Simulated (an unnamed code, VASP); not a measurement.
Two plane-wave programs on Yb

```
CELL_PARAMETERS angstrom
3.51998 0.00000 0.00000
-1.75999 3.04839 0.00000
0.00000 0.00000 5.77517
ATOMIC_POSITIONS crystal
Yb 0.33333 0.66667 0.25000
Yb 0.66667 0.33333 0.75000
```

Alike in both runs: task single point; functional PBEsol; k mesh 12 × 12 × 6; occupations fermi-dirac, width 0.1 eV; no spin polarisation.

```csv
,VASP,unnamed code
version,VASP 6.6.1,unnamed code
potentials or method,"VASP PAW PBE potentials, release 64 (Yb)","plane waves (420 eV) with PAW, scalar-relativistic"
plane-wave cutoff (eV),520,420
valence electrons in the cell,48,48
```

```csv
,VASP,unnamed code,unnamed code less VASP
pressure (GPa),0.3,0.9,+0.66
"traceless stress, the component that is largest in VASP (GPa)",0.06,0.04,-0.021
```

VASP's potentials were made for PBE, not for PBEsol, and the unnamed code warns of the same on its side.

Neither program's run includes spin-orbit coupling.

Run times:

|  | VASP | unnamed code |
| --- | --- | --- |
| wall time | not given | 4.2 s |
| run on | 1 core | 2 threads |
| processor | Intel Xeon 8259CL | Arm Neoverse V1 |
| launch command | `mpirun -np 1 vasp_std > vasp.out` | not recorded |

Each run was timed once on a host shared with other jobs, which can slow it. A run may also have computed things that aren't shown. The unnamed code was a development build. These times show the scale of the cost.
